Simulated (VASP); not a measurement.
Runs of VASP 6.6.1 on Rh. The structure is that of space group P6_3/mmc (No. 194), or close to it. The cells are those of the table. This isn't the form of Rh at room conditions, which is fcc.

| cell | further INCAR settings | gap on the mesh (eV) | pressure (GPa) |
| --- | --- | --- | --- |
| a = 2.861, b = 2.861, c = 4.315 Å, angles 90.0, 90.0, 120.0°, 2 atoms | ALGO = Fast; EDIFF = 1e-06; NBANDS = 22 | none | -15.3 |
| a = 2.779, b = 2.779, c = 4.455 Å, angles 90.0, 90.0, 120.0°, 2 atoms | ALGO = Fast; EDIFF = 1e-06; NBANDS = 22 | none | -12.1 |
| a = 2.779, b = 2.779, c = 4.525 Å, angles 90.0, 90.0, 120.0°, 2 atoms | ALGO = Fast; EDIFF = 1e-06; NBANDS = 22 | none | -14.8 |
| a = 2.725, b = 2.725, c = 4.736 Å, angles 90.0, 90.0, 120.0°, 2 atoms | ALGO = Fast; EDIFF = 1e-06; NBANDS = 22 | none | (a) |
| a = 2.752, b = 2.752, c = 4.596 Å, angles 90.0, 90.0, 120.0°, 2 atoms | ALGO = Fast; EDIFF = 1e-06; NBANDS = 22 | none | -13.9 |
| a = 2.861, b = 2.861, c = 4.245 Å, angles 90.0, 90.0, 120.0°, 2 atoms | ALGO = Fast; EDIFF = 1e-07; NBANDS = 22 | none | -11.9 |
| a = 2.752, b = 2.752, c = 4.525 Å, angles 90.0, 90.0, 120.0°, 2 atoms | ALGO = Fast; EDIFF = 1e-07; NBANDS = 22 | none | -11.3 |
| a = 2.807, b = 2.807, c = 4.455 Å, angles 90.0, 90.0, 120.0°, 2 atoms | ALGO = Fast; EDIFF = 1e-07; NBANDS = 22 | none | -15.5 |
| a = 2.834, b = 2.834, c = 4.315 Å, angles 90.0, 90.0, 120.0°, 2 atoms | ALGO = Fast; EDIFF = 1e-06; NBANDS = 22 | none | -12.3 |
| a = 2.698, b = 2.698, c = 4.736 Å, angles 90.0, 90.0, 120.0°, 2 atoms | ALGO = Fast; EDIFF = 1e-07; NBANDS = 22 | none | -10.9 |
| a = 2.807, b = 2.807, c = 4.385 Å, angles 90.0, 90.0, 120.0°, 2 atoms | ALGO = Fast; EDIFF = 1e-06; NBANDS = 22 | none | -12.4 |
| a = 2.725, b = 2.725, c = 4.666 Å, angles 90.0, 90.0, 120.0°, 2 atoms | ALGO = Fast; EDIFF = 1e-06; NBANDS = 22 | none | (b) |

Alike in all rows: task single point; level PBE; potentials or basis VASP PAW PBE potentials, release 64 (Rh_pv); no spin polarisation; k mesh 18 × 18 × 10; cutoff (eV) 520; smearing gaussian 0.15 eV.

Question: Fill in the values left out.

Answer: (a) -14.9; (b) -12.7.

Caveats: the cell stands under tension (at least some runs); the stress differs along the axes, from -19 to -8 GPa (at least some runs); the stress differs along the axes, from -24 to -10 GPa (at least some runs); the stress differs along the axes, from -18 to -12 GPa (at least some runs); the stress differs along the axes, from -17 to -2 GPa (at least some runs); the stress differs along the axes, from -16 to -5 GPa (at least some runs); the stress differs along the axes, from -22 to -5 GPa (at least some runs).

A k mesh can miss the band edges, and the runs leave out spin-orbit coupling on Rh.

A gap of «none» marks levels without a gap at the run's occupations.

Timing: 12 timed runs behind this (PBE single point; inputs of 2 atoms) took 46 to 63 s of wall time each (median 53 s), on one MPI rank of Intel Xeon 6975P-C (Granite Rapids). Launch command: `mpirun -np 1 vasp_std > vasp.out`. The hosts were shared with other jobs.
